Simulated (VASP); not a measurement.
The system is Tb2GeO.

```xyz
4
Lattice="3.4166 0.0000 0.0000 0.0000 3.4166 0.0000 0.0000 0.0000 6.6915" Properties=species:S:1:pos:R:3 pbc="T T T"
Tb    1.7083    1.7083    1.5054
Tb    1.7083    1.7083    5.1862
Ge    0.0000    0.0000    3.3458
O     0.0000    0.0000    0.0000
```

The cell was built from a structure type or drawn by symmetry, and may not be a known phase.

- Program: VASP 6.6.1
- Task: relaxation of cell and atoms
- Functional: PBE
- Potentials or basis: VASP PAW PBE potentials, release 64 (Tb_3, Ge_d, O), 4f in core
- Cutoff: 600 eV
- k mesh: 4 × 4 × 2
- Occupations: gaussian, width 0.15 eV
- Spin: no spin polarisation

At the start: pressure -5.8 GPa; volume 19.53 Å³/atom.

Problem. Where does the relaxation end?

Solution. Over 6 steps the energy falls by 145.9 meV/atom and the volume is 17.81 Å³/atom (-8.8 %); space group P4/mmm (No. 123, to 0.1 Å) before and after.

The path:
```
step  energy change (eV)  largest force (eV/Å)  pressure (GPa)  volume (Å³)
   1              0.0000                0.7185           -5.83        78.11
   2             -0.5414                0.7608            2.50        70.02
   3             -0.5475                0.6488            1.60        70.67
   4             -0.5786                0.1759           -0.78        71.88
   5             -0.5790                0.2145           -0.56        71.76
   6             -0.5836                0.0309           -0.03        71.24
```

Final structure:
```
CELL_PARAMETERS angstrom
3.17545 0.00000 0.00000
0.00000 3.17545 0.00000
0.00000 0.00000 7.06538
ATOMIC_POSITIONS crystal
Tb 0.50000 0.50000 0.22432
Tb 0.50000 0.50000 0.77568
Ge 0.00000 0.00000 0.50000
O 0.00000 0.00000 0.00000
```

Caveat: the k points lie up to 0.49 Å⁻¹ apart in the final cell, too coarse for converged energies and pressures of a metal; the run has no spin polarisation.

Cost: the PBE cell relaxation behind this (4 atoms in its input) took 89 s of wall time on one MPI rank of Intel Xeon 6975P-C (Granite Rapids). Launch command: `mpirun -np 1 vasp_std > vasp.out`. The host was shared with other jobs, which can slow a run.
